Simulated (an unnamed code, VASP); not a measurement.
Two plane-wave programs on Ti

```
Ti
1.0
     4.56737    0.00000    0.00000
    -2.28369    3.95546    0.00000
     0.00000    0.00000    2.82624
Ti
3
Cartesian
  0.0000 0.0000 0.2250
  0.0000 2.6370 1.4131
  2.2837 1.3185 1.4131
```

Change from the starting cell: one atom moved.

Alike in both runs: task single point; functional PBE; k mesh 9 × 9 × 14; occupations gaussian, width 0.1 eV; no spin polarisation.

|  | VASP | unnamed code |
| --- | --- | --- |
| version | VASP 6.6.1 | unnamed code |
| potentials or method | VASP PAW PBE potentials, release 64 (Ti_sv) | scalar-relativistic, plane waves, PAW |
| plane-wave cutoff (eV) | 550 | 420 |
| valence electrons in the cell | 36 | 36 |

```tsv
	VASP	unnamed code	unnamed code less VASP
gap on the k mesh at the Fermi level (eV)	none	none	-
pressure (GPa)	1.3	1.5	+0.23
traceless stress, the component that is largest in VASP (GPa)	-0.28	-0.29	-0.013
rms of the force components (eV/Å)	0.492	0.496	+0.0040
```

Atom by atom the forces differ by 0.004 eV/Å (rms over components). A gap of «none» marks a metal or a gap that the smearing closes. The functional is the same, so the differences come from potentials, cutoffs and numerics.

How long it took:

|  | VASP | unnamed code |
| --- | --- | --- |
| wall time | not given | 25 s |
| run on | 4 cores (one MPI rank each) | 1 thread |
| processor | Intel Xeon Platinum 8259CL (Skylake/Cascade Lake) | not recorded |
| launch command | `mpirun -np 4 vasp_std > vasp.out` | `dft run input.yaml --threads 1 --pin off --max-ram 1331MiB --backend cpu --events-out ev --progress --plain --runs-dir out` |

Each run was timed once on a shared host, so it is rough. A time includes anything else that the run computed. The unnamed code was a development build. These times show the scale of the cost.
